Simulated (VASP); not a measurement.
# Al20HF in VASP: a series of runs

The runs below take Al20HF through single point, with PBE+D3(BJ).

Program: VASP 6.6.1. These are calculated values, not measurements. Logs are shortened: lines on timing, memory, paths and dates and some standing lists are left out, and cuts for length are marked.

## Step 1: The cell of the first run

The cell holds a slab with vacuum, 22 atoms: a = 5.728 Å, b = 5.728 Å, c = 21.100 Å, α = 90.00°, β = 90.00°, γ = 90.00°.

## Step 2: Single point, PBE+D3(BJ)

The input, INCAR:

```
SYSTEM = Al20HF
PREC     = Accurate       ! precision mode
ENCUT    = 520            ! plane-wave cutoff, eV
EDIFF    = 1E-6           ! SCF threshold, eV
ISMEAR   = -1             ! smearing method
SIGMA    = 0.05           ! smearing width, eV
LREAL    = .False.        ! projectors in reciprocal space
LASPH    = .True.         ! aspherical terms in the spheres
NELM     = 120            ! most SCF steps
ALGO     = Normal         ! electronic algorithm
ISIF     = 2              ! what is computed and relaxed
LWAVE    = .False.        ! write WAVECAR
LCHARG   = .False.        ! write CHGCAR
GGA      = PE             ! functional
IVDW     = 12             ! dispersion correction
NBANDS   = 51             ! bands
GGA_COMPAT= .False.      
NELMDL   = -8
```

The input, KPOINTS:

```
regular mesh
0
Gamma
  4 4 1
  0 0 0
```

The input, POSCAR:

```
Al20HF
1.0
    5.7275650000      0.0000000000      0.0000000000
    0.0000000000      5.7275650000      0.0000000000
    0.0000000000      0.0000000000     21.1000000000
Al F H
20 1 1
Direct
    0.0000000000      0.0000000000      0.0473934123
    0.5000000873      0.0000000000      0.0473934123
    0.0000000000      0.5000000873      0.0473934123
    0.5000000873      0.5000000873      0.0473934123
    0.2491863471      0.2495475826      0.1410220379
    0.7488676252      0.2494629044      0.1410186256
    0.2490623851      0.7498867320      0.1409943602
    0.7490581076      0.7499312535      0.1409968246
   -0.0024198765     -0.0004611035      0.2353294313
    0.4979374307      0.0000600604      0.2354946919
   -0.0024376851      0.4992018423      0.2352751659
    0.4976011621      0.4995442217      0.2355234597
    0.2459532105      0.2493122295      0.3297466351
    0.7465862020      0.2493347522      0.3297633649
    0.2452181686      0.7492746045      0.3297127014
    0.7470867637      0.7494722452      0.3297783412
   -0.0056793768     -0.0002435590      0.4237318957
    0.4946784541     -0.0028135866      0.4224800000
   -0.0043917441      0.4996212177      0.4236626066
    0.4950854333      0.4977497418      0.4232981991
    0.5549555527      0.3365735701      0.5669382464
    0.5642883145      0.2226284643      0.5345645972
```

Potentials or basis: VASP PAW PBE potentials, release 64 (Al, F, H).

On the command line:

```sh
> cat potpaw_PBE.64/Al/POTCAR potpaw_PBE.64/F/POTCAR potpaw_PBE.64/H/POTCAR > POTCAR
> mpirun -np 1 vasp_std > vasp.out
```

OUTCAR:

```text
SYSTEM = Al20HF
   PREC = Accurate
   ENCUT = 520
   EDIFF = 1E-6
   ISMEAR = -1
   LREAL = .False.
   LASPH = .True.
   NELM = 120
   ISIF = 2
   GGA = PE
   IVDW = 12
   NELMDL = -8
 IVDW          = 12

 ion  position               nearest neighbor table
   1  0.000  0.000  0.047-   5 2.83   7 2.83   6 2.83   8 2.83   2 2.86   3 2.86   2 2.86   3 2.86

   2  0.500  0.000  0.047-   6 2.82   8 2.83   5 2.83   7 2.83   1 2.86   4 2.86   4 2.86   1 2.86

   3  0.000  0.500  0.047-   7 2.83   5 2.83   8 2.83   6 2.83   1 2.86   4 2.86   4 2.86   1 2.86

   4  0.500  0.500  0.047-   8 2.83   6 2.83   7 2.83   5 2.83   2 2.86   3 2.86   2 2.86   3 2.86

   5  0.249  0.250  0.141-   1 2.83   3 2.83   2 2.83   4 2.83  10 2.84  12 2.84  11 2.84   9 2.84
                             7 2.86   6 2.86   6 2.87   7 2.87
   6  0.749  0.249  0.141-   2 2.82   4 2.83   1 2.83  11 2.83   3 2.83   9 2.84  10 2.84  12 2.85
                             8 2.86   5 2.86   5 2.87   8 2.87
   7  0.249  0.750  0.141-   3 2.83   1 2.83   4 2.83   2 2.83  12 2.84  10 2.84   9 2.84  11 2.84
                             5 2.86   8 2.86   8 2.86   5 2.87
   8  0.749  0.750  0.141-   4 2.83   2 2.83   3 2.83   1 2.83   9 2.83  11 2.84  10 2.85  12 2.85
                             6 2.86   7 2.86   7 2.86   6 2.87
   9  0.998  1.000  0.235-   8 2.83  15 2.83   6 2.84  13 2.84   7 2.84  16 2.84  14 2.84   5 2.84
                            10 2.86  11 2.86  11 2.87  10 2.87
  10  0.498  0.000  0.235-  14 2.83   5 2.84  16 2.84   7 2.84  13 2.84   6 2.84   8 2.85  15 2.85
                            12 2.86   9 2.86   9 2.87  12 2.87
  11  0.998  0.499  0.235-   6 2.83  15 2.83   8 2.84  13 2.84   5 2.84  16 2.84  14 2.84   7 2.84
                             9 2.86  12 2.86  12 2.86   9 2.87
[... 12 lines left out ...]
  18  0.495  0.997  0.422-  15 2.81  16 2.82  13 2.82  14 2.83  20 2.86  17 2.86  17 2.87  20 2.87

  19  0.996  0.500  0.424-  16 2.83  14 2.83  15 2.83  13 2.84  20 2.86  17 2.86  17 2.86  20 2.87

  20  0.495  0.498  0.423-  13 2.82  14 2.83  15 2.83  16 2.84  18 2.86  19 2.86  19 2.87  18 2.87

  21  0.555  0.337  0.567-  22 0.95
  22  0.564  0.223  0.535-  21 0.95

  LATTYP: Found a simple tetragonal cell.
 ALAT       =     5.7275650000
 C/A-ratio  =     3.6839389863

  Lattice vectors:

 A1 = (   5.7275650000,   0.0000000000,   0.0000000000)
 A2 = (   0.0000000000,   5.7275650000,   0.0000000000)
 A3 = (   0.0000000000,   0.0000000000,  21.1000000000)

Analysis of symmetry for initial positions (statically):
=====================================================================
 Subroutine PRICEL returns:
 Original cell was already a primitive cell.

 Routine SETGRP: Setting up the symmetry group for a
 simple tetragonal supercell.

 Subroutine GETGRP returns: Found  1 space group operations
 (whereof  1 operations were pure point group operations)
 out of a pool of 16 trial point group operations.

The static configuration has the point symmetry C_1 .

Analysis of symmetry for dynamics (positions and initial velocities):
=====================================================================
 Subroutine PRICEL returns:
 Original cell was already a primitive cell.

 Routine SETGRP: Setting up the symmetry group for a
 simple tetragonal supercell.

 Subroutine GETGRP returns: Found  1 space group operations
 (whereof  1 operations were pure point group operations)
 out of a pool of 16 trial point group operations.

The dynamic configuration has the point symmetry C_1 .

 Subroutine INISYM returns: Found  1 space group operations
 (whereof  1 operations are pure point group operations),
 and found     1 'primitive' translations

----------------------------------------------------------------------------------------

                                     Primitive cell

  volume of cell :     692.1855

  direct lattice vectors                    reciprocal lattice vectors
     5.727565000  0.000000000  0.000000000     0.174594265  0.000000000  0.000000000
     0.000000000  5.727565000  0.000000000     0.000000000  0.174594265  0.000000000
     0.000000000  0.000000000 21.100000000     0.000000000  0.000000000  0.047393365

  length of vectors
     5.727565000  5.727565000 21.100000000     0.174594265  0.174594265  0.047393365

  position of ions in fractional coordinates (direct lattice)
     0.000000000  0.000000000  0.047393412
     0.500000087  0.000000000  0.047393412
     0.000000000  0.500000087  0.047393412
     0.500000087  0.500000087  0.047393412
     0.249186347  0.249547583  0.141022038
     0.748867625  0.249462904  0.141018626
[... 14 lines left out ...]
     0.554955553  0.336573570  0.566938246
     0.564288314  0.222628464  0.534564597

  ion indices of the primitive-cell ions
   primitive index   ion index
                 1           1
                 2           2
                 3           3
                 4           4
                 5           5
                 6           6
[... 14 lines left out ...]
                21          21
                22          22

----------------------------------------------------------------------------------------

 KPOINTS: regular mesh

Automatic generation of k-mesh.
 Grid dimensions read from file:
 generate k-points for:    4    4    1

 Generating k-lattice:

  Cartesian coordinates                     Fractional coordinates (reciprocal lattice)
     0.043648566  0.000000000  0.000000000     0.250000000  0.000000000  0.000000000
     0.000000000  0.043648566  0.000000000     0.000000000  0.250000000  0.000000000
     0.000000000  0.000000000  0.047393365     0.000000000  0.000000000  1.000000000

  Length of vectors
     0.043648566  0.043648566  0.047393365

  Shift w.r.t. Gamma in fractional coordinates (k-lattice)
     0.000000000  0.000000000  0.000000000

 Subroutine IBZKPT returns following result:
 ===========================================

 Found     10 irreducible k-points:

 Following reciprocal coordinates:
            Coordinates               Weight
  0.000000  0.000000  0.000000      1.000000
  0.250000  0.000000  0.000000      2.000000
  0.000000  0.250000  0.000000      2.000000
  0.500000  0.000000  0.000000      1.000000
  0.000000  0.500000  0.000000      1.000000
  0.250000  0.250000  0.000000      2.000000
 -0.250000  0.250000  0.000000      2.000000
  0.500000  0.250000  0.000000      2.000000
 -0.250000  0.500000  0.000000      2.000000
  0.500000  0.500000  0.000000      1.000000
   k-points           NKPTS =     10   k-points in BZ     NKDIM =     10   number of bands    NBANDS=     51
   number of dos      NEDOS =    301   number of ions     NIONS =     22
   total plane-waves  NPLWV = 368640
   dimension x,y,z NGX =    48 NGY =   48 NGZ =  160
   dimension x,y,z NGXF=    96 NGYF=   96 NGZF=  320
   ions per type =              20   1   1
   NGX,Y,Z   is equivalent  to a cutoff of  13.93, 13.93, 12.61 a.u.
   NGXF,Y,Z  is equivalent  to a cutoff of  27.86, 27.86, 25.21 a.u.
 SYSTEM =  Al20HF
   PREC   = accura    normal or accurate (medium, high low for compatibility)
   ISTART =      0    job   : 0-new  1-cont  2-samecut
   ICHARG =      2    charge: 1-file 2-atom 10-const
   ISPIN  =      1    spin polarized calculation?
   LNONCOLLINEAR =      F non collinear calculations
   LSORBIT =      F    spin-orbit coupling
   LASPH  =      T    aspherical Exc in radial PAW
   ENCUT  =  520.0 eV  38.22 Ry    6.18 a.u.  10.65 10.65 39.23*2*pi/ulx,y,z
   NELM   =    120;   NELMIN=  2; NELMDL= -8     # of ELM steps
   EDIFF  = 0.1E-05   stopping-criterion for ELM
   LREAL  =      F    real-space projection
   EDIFFG = 0.1E-04   stopping-criterion for IOM
   NSW    =      0    number of steps for IOM
   IBRION =     -1    ionic relax: 0-MD 1-quasi-New 2-CG
   NFREE  =      0    steps in history (QN), initial steepest desc. (CG)
   ISIF   =      2    stress and relaxation
   ISYM   =      2    0-nonsym 1-usesym 2-fastsym
   POTIM  = 0.5000    time-step for ionic-motion
   TEBEG  =    0.0;   TEEND  =   0.0 temperature during run
   PSTRESS=    0.0 pullay stress
   NELECT =      68.0000    total number of electrons
   NUPDOWN=      -1.0000    fix difference up-down
   EMIN   =  10.00;   EMAX   =-10.00  energy-range for DOS
   EFERMI =   0.00;   METHOD = LEGACY
   ISMEAR =    -1;   SIGMA  =   0.05  broadening in eV -4-tet -1-fermi 0-gaus
   EFERMI_NEDOS =   21; number of points for ismear=-14 and -15
   IALGO  =     38    algorithm
   IMIX   =      4    mixing-type and parameters
     AMIX     =   0.40;   BMIX     =  1.00
     AMIX_MAG =   1.60;   BMIX_MAG =  1.00
  volume/ion in A,a.u.               =      31.46       212.32
  Fermi-wavevector in a.u.,A,eV,Ry     =   0.755388  1.427477  7.763642  0.570612
  Thomas-Fermi vector in A             =   1.853271
   LORBIT       =      0    0 simple, 1 ext, 2 COOP (PROOUT), +10 PAW based schemes
   GGA     = PE    functional components
   LHFCALC =     F    Hartree Fock is set to
   AEXX    =    0.0000 exact exchange contribution
   IVDW    =    12    specifies the selected vdW correction
   LEPSILON=     F    determine dielectric tensor
   LRPA    =     F    only Hartree local field effects (RPA)
 non-spin polarized calculation
  energy-cutoff  :      520.00
  volume of cell :      692.19
 maximum number of plane-waves:     18656
 NGX is ok and might be reduce to    48

 number of electron      68.0000005 magnetization

 Free energy of the ion-electron system (eV)
  ---------------------------------------------------
  ext. energy  EPLUGINS =         0.00000000
  ---------------------------------------------------
  free energy    TOTEN  =       -78.94024413 eV

  energy without entropy =      -78.82480337  energy(sigma->0) =      -78.88252375

 E-fermi :   1.5450     XC(G=0):  -5.9869

 val. band max:        1.5087849761   @ k =   0.5000   0.2500   0.0000
 cond. band min:       1.5573749118   @ k =   0.0000   0.0000   0.0000
 fundamental gap:      0.0485899358
 Fermi energy:         1.5449677585

 k-point     1 :       0.0000    0.0000    0.0000
  band No.  band energies     occupation
      1     -23.6279      2.00000
      2      -9.4042      2.00000
      3      -8.4576      2.00000
      4      -7.0791      2.00000
      5      -6.8562      2.00000
      6      -4.9929      2.00000
[... 479 lines left out ...]
     45       3.1970      0.00000
     46       3.2008      0.00000
 [bands above 46 left out]

------------------------ aborting loop because EDIFF is reached ----------------------------------------

 Edisp (eV)   -5.31677

 E8    (eV) :    -2.4385

  FORCE on cell =-STRESS in cart. coord.  units (eV):
  Direction    XX          YY          ZZ          XY          YZ          ZX
  --------------------------------------------------------------------------------------
  -------------------------------------------------------------------------------------
  Total     -10.13417   -10.15875    -0.14807     0.02712     0.15110     0.11162
  in kB     -23.45722   -23.51411    -0.34273     0.06278     0.34976     0.25837
  external pressure =      -15.77 kB  Pullay stress =        0.00 kB

 VOLUME and BASIS-vectors are now :
 -----------------------------------------------------------------------------
  energy-cutoff  :      520.00
  volume of cell :      692.19
      direct lattice vectors                 reciprocal lattice vectors
     5.727565000  0.000000000  0.000000000     0.174594265  0.000000000  0.000000000
     0.000000000  5.727565000  0.000000000     0.000000000  0.174594265  0.000000000
     0.000000000  0.000000000 21.100000000     0.000000000  0.000000000  0.047393365

 POSITION                                       TOTAL-FORCE (eV/Angst)
 -----------------------------------------------------------------------------------
      0.00000      0.00000      1.00000        -0.010888      0.004615     -0.005752
      2.86378      0.00000      1.00000         0.006127      0.012539     -0.028995
      0.00000      2.86378      1.00000        -0.003544     -0.004274      0.021676
      2.86378      2.86378      1.00000        -0.000124     -0.015326      0.013667
      1.42723      1.42930      2.97556         0.003591     -0.000123      0.002261
      4.28919      1.42882      2.97549        -0.003621     -0.001278      0.001662
[... 14 lines left out ...]
      3.17854      1.92775     11.96240        -0.006347      0.167621      0.165402
      3.23200      1.27512     11.27931         0.022117     -0.159182     -0.169734
 -----------------------------------------------------------------------------------
    total drift:                                0.000228      0.000512      0.000520

  FREE ENERGIE OF THE ION-ELECTRON SYSTEM (eV)
  ---------------------------------------------------
  free  energy   TOTEN  =       -84.2570108532 eV

  energy  without entropy=      -84.1415700882  energy(sigma->0) =      -84.19929047
```

Wall time 24 min (1 thread of Oxide Virtual Turin-like, shared host); peak memory 0.86 GiB.

What came out:

- Free energy: -84.2570 eV
- Largest force: 0.236 eV/Å
- Band gap on the k mesh: zero (bands 34 and 35 overlap by 0.62 eV)
- Dispersion energy per atom: -0.242 eV

Forces in eV/Å, atoms in the order of the input:
```
Al  -0.011  0.005 -0.006
Al   0.006  0.013 -0.029
Al  -0.004 -0.004  0.022
Al   0.000 -0.015  0.014
Al   0.004  0.000  0.002
Al  -0.004 -0.001  0.002
Al   0.003  0.001  0.005
Al  -0.003  0.002  0.005
Al  -0.002 -0.006  0.000
Al   0.001 -0.001 -0.004
Al   0.000  0.004 -0.001
Al  -0.001  0.001 -0.004
Al   0.001 -0.001 -0.001
Al  -0.002 -0.002 -0.005
Al   0.006 -0.001  0.002
Al  -0.007  0.002  0.003
Al  -0.004  0.001 -0.002
Al   0.001 -0.012  0.002
Al   0.003 -0.001 -0.004
Al  -0.002  0.008  0.002
F   -0.006  0.168  0.165
H    0.022 -0.159 -0.170
```

Levels at points of the mesh, in eV from the Fermi level:
| k point | band 30 | band 31 | band 32 | band 33 | band 34 | band 35 | band 36 | band 37 | band 38 | band 39 |
| --- | --- | --- | --- | --- | --- | --- | --- | --- | --- | --- |
| (0.00, 0.00, 0.00) | -1.92 | -1.52 | -1.42 | -0.76 | -0.49 | -0.49 | -0.25 | 0.01 | 0.07 | 0.81 |
| (0.50, 0.00, 0.00) | -1.16 | -1.00 | -0.98 | -0.89 | -0.88 | -0.27 | -0.26 | 1.06 | 1.09 | 1.19 |
| (0.00, 0.50, 0.00) | -1.16 | -1.03 | -0.95 | -0.89 | -0.88 | -0.26 | -0.26 | 1.03 | 1.11 | 1.19 |
| (0.50, 0.50, 0.00) | 0.04 | 0.06 | 0.10 | 0.13 | 0.14 | 0.14 | 0.14 | 0.71 | 0.71 | 0.71 |

Caveat: there is no dipole correction, which matters where the two faces differ.

## Step 3: Single point, PBE+D3(BJ)

The input, INCAR:

```
SYSTEM = Al20HF
  PREC = Accurate
  ENCUT = 520
  EDIFF = 1E-6
  ISMEAR = -1
  SIGMA = 0.05
  LREAL = .FALSE.
  LASPH = .TRUE.
  NELM = 120
  ALGO = Normal
  ISIF = 2
  LWAVE = .FALSE.
  LCHARG = .FALSE.
  GGA = PE
  IVDW = 12
  NBANDS = 51
  GGA_COMPAT = .FALSE.
  NELMDL = -8
```

The input, KPOINTS:

```
Automatic mesh
0
G
  4 4 1
  0 0 0
```

The input, POSCAR:

```
Al20HF
1.0
    5.7275650000      0.0000000000      0.0000000000
    0.0000000000      5.7275650000      0.0000000000
    0.0000000000      0.0000000000     21.1000000000
Al F H
20 1 1
Direct
    0.0000000000      0.0000000000      0.0473934123
    0.5000000873      0.0000000000      0.0473934123
    0.0000000000      0.5000000873      0.0473934123
    0.5000000873      0.5000000873      0.0473934123
    0.2480348979      0.2496631640      0.1409146919
    0.7478942622      0.2494335726      0.1409042180
    0.2480034709      0.7499909647      0.1409215640
    0.7479654967      0.7501210375      0.1409269668
   -0.0052816511     -0.0002500190      0.2352106161
    0.4955007931      0.0001964185      0.2353058768
   -0.0052313680      0.4993483269      0.2352159716
    0.4947587675      0.4997263235      0.2353893839
    0.2416232727      0.2493169436      0.3297101422
    0.7421661736      0.2494492860      0.3296479621
    0.2411043786      0.7496508551      0.3295058768
    0.7424331282      0.7500943246      0.3296324645
   -0.0119628498     -0.0000300302      0.4235688626
    0.4891167538     -0.0029169464      0.4224845024
   -0.0090136035      0.5000224354      0.4232031280
    0.4896222042      0.4987487702      0.4230019431
    0.6219774023      0.3301003131      0.5647828910
    0.6487049907      0.2262074721      0.5307168720
```

Potentials or basis: VASP PAW PBE potentials, release 64 (Al, F, H).

On the command line:

```sh
> cat potpaw_PBE.64/Al/POTCAR potpaw_PBE.64/F/POTCAR potpaw_PBE.64/H/POTCAR > POTCAR
> mpirun -np 1 vasp_std > vasp.out
```

Wall time 21 min (1 thread of Oxide Virtual Turin-like, shared host); peak memory 0.86 GiB.

The run converged. Its results:

```
Free energy                : -84.2674 eV
Largest force              : 0.267 eV/Å
Band gap on the k mesh     : zero (bands 34 and 35 overlap by 0.62 eV)
Dispersion energy per atom : -0.242 eV
```

Forces on the atoms (eV/Å):
```
Al  -0.023  0.006 -0.011
Al   0.013  0.008 -0.021
Al  -0.008 -0.006  0.021
Al   0.000 -0.011  0.020
Al   0.000  0.000  0.001
Al   0.000  0.000  0.001
Al   0.000  0.000  0.002
Al  -0.001  0.000  0.001
Al  -0.001  0.000 -0.001
Al   0.000  0.000 -0.001
Al  -0.001  0.000  0.000
Al   0.000 -0.001 -0.001
Al  -0.001 -0.001 -0.001
Al  -0.001  0.000 -0.003
Al   0.001  0.000 -0.001
Al  -0.002  0.000  0.001
Al   0.000  0.001  0.000
Al   0.000  0.001  0.002
Al  -0.001 -0.001 -0.001
Al  -0.001  0.002  0.000
F   -0.032  0.165  0.194
H    0.059 -0.164 -0.202
```

Levels at points of the mesh, in eV from the Fermi level:
```
           k point  band 30  band 31  band 32  band 33  band 34  band 35  band 36  band 37  band 38  band 39
(0.00, 0.00, 0.00)    -1.92    -1.53    -1.42    -0.76    -0.50    -0.49    -0.25     0.03     0.07     0.78
(0.50, 0.00, 0.00)    -1.16    -1.01    -0.97    -0.89    -0.88    -0.27    -0.26     1.06     1.10     1.19
(0.00, 0.50, 0.00)    -1.16    -1.04    -0.95    -0.89    -0.88    -0.27    -0.26     1.06     1.11     1.19
(0.50, 0.50, 0.00)     0.05     0.07     0.10     0.13     0.13     0.14     0.14     0.71     0.71     0.71
```

Caveat: there is no dipole correction, which matters where the two faces differ.

(Part 1 of 2 ends here.)

The gap in the log of VASP goes by the Fermi energy; the results here count the filled bands.